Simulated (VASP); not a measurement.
Be27H: single point with r2SCAN

Be27H, a slab with vacuum:

```
Be H
1.0
     6.87000    0.00000    0.00000
     3.43500    5.94960    0.00000
     0.00000    0.00000   15.58843
Be H
27 1
Direct
  0.00000 0.00000 0.06415
  0.33333 0.00000 0.06415
  0.66667 0.00000 0.06415
  0.00000 0.33333 0.06415
  0.33333 0.33333 0.06415
  0.66667 0.33333 0.06415
  0.00000 0.66667 0.06415
  0.33333 0.66667 0.06415
  0.66667 0.66667 0.06415
  0.90731 0.21450 0.18350
  0.21402 0.23848 0.18151
  0.54487 0.21456 0.18345
  0.88049 0.54814 0.18203
  0.23823 0.54780 0.18203
  0.54791 0.57100 0.18105
  0.88073 0.90509 0.18312
  0.21526 0.88288 0.18072
  0.56875 0.88262 0.18069
  0.00265 0.99803 0.30111
  0.33413 0.99754 0.29491
  0.66578 0.99849 0.30120
  0.99998 0.33508 0.30198
  0.33178 0.33484 0.30213
  0.66476 0.33633 0.29871
  0.00079 0.66514 0.30128
  0.33433 0.66920 0.29841
  0.66320 0.66908 0.29833
  0.11121 0.44358 0.35576
```

| Item | Value |
| --- | --- |
| Program | VASP 6.6.1 |
| Task | single point |
| Functional | r2SCAN |
| Potentials or basis | VASP PAW PBE potentials, release 64 (Be, H) |
| Cutoff | 520 eV |
| k mesh | 2 × 2 × 1 |
| Occupations | fermi-dirac, width 0.05 eV |
| Spin | no spin polarisation |

* Largest force: 0.211 eV/Å
* Band gap on the k mesh: zero (an odd number of electrons rules out a gap without spin polarisation)

Forces in eV/Å, atoms in the order of the input:
```
Be  -0.059 -0.003 -0.179
Be   0.000  0.033  0.162
Be   0.059 -0.002 -0.179
Be  -0.133 -0.078  0.050
Be   0.130 -0.081  0.052
Be   0.001 -0.075  0.008
Be   0.001  0.154  0.144
Be  -0.027  0.019 -0.045
Be   0.027  0.014 -0.050
Be  -0.036  0.013  0.004
Be   0.010 -0.013 -0.005
Be   0.023  0.006 -0.001
Be   0.019  0.017 -0.001
Be  -0.017  0.033  0.006
Be  -0.005 -0.009  0.002
Be   0.005 -0.016 -0.003
Be   0.007  0.001 -0.008
Be  -0.021  0.021  0.005
Be   0.007  0.011  0.010
Be   0.026 -0.015 -0.026
Be  -0.021 -0.010  0.004
Be   0.000 -0.020  0.016
Be  -0.017 -0.011  0.010
Be   0.020 -0.023 -0.001
Be  -0.001 -0.017 -0.006
Be   0.007  0.010  0.012
Be  -0.014  0.019  0.018
H    0.008  0.022  0.001
```

Levels at points of the mesh, in eV from the Fermi level:
```
           k point  band 25  band 26  band 27  band 28  band 29  band 30  band 31  band 32  band 33  band 34
(0.00, 0.00, 0.00)    -0.87     0.44     0.51     0.54     0.68     0.75     0.75     1.64     1.70     1.84
(0.50, 0.00, 0.00)    -1.11    -0.56    -0.43    -0.05    -0.01     0.60     1.02     2.50     2.86     3.41
(0.50, 0.50, 0.00)    -1.11    -0.55    -0.43    -0.05    -0.01     0.61     1.02     2.51     2.86     3.41
(0.00, 0.50, 0.00)    -1.10    -0.45    -0.40    -0.24     0.00     0.79     0.89     2.48     3.03     3.33
```

It took 23 min on 1 thread of Oxide Virtual Turin-like Processor (shared host), peak memory 0.8 GiB.

Caveat: the k points lie up to 0.53 Å⁻¹ apart, too coarse for converged energies and pressures of a metal; there is no dipole correction, which matters where the two faces differ; the PAW data sets were made with another functional, which shifts forces and pressure a little.
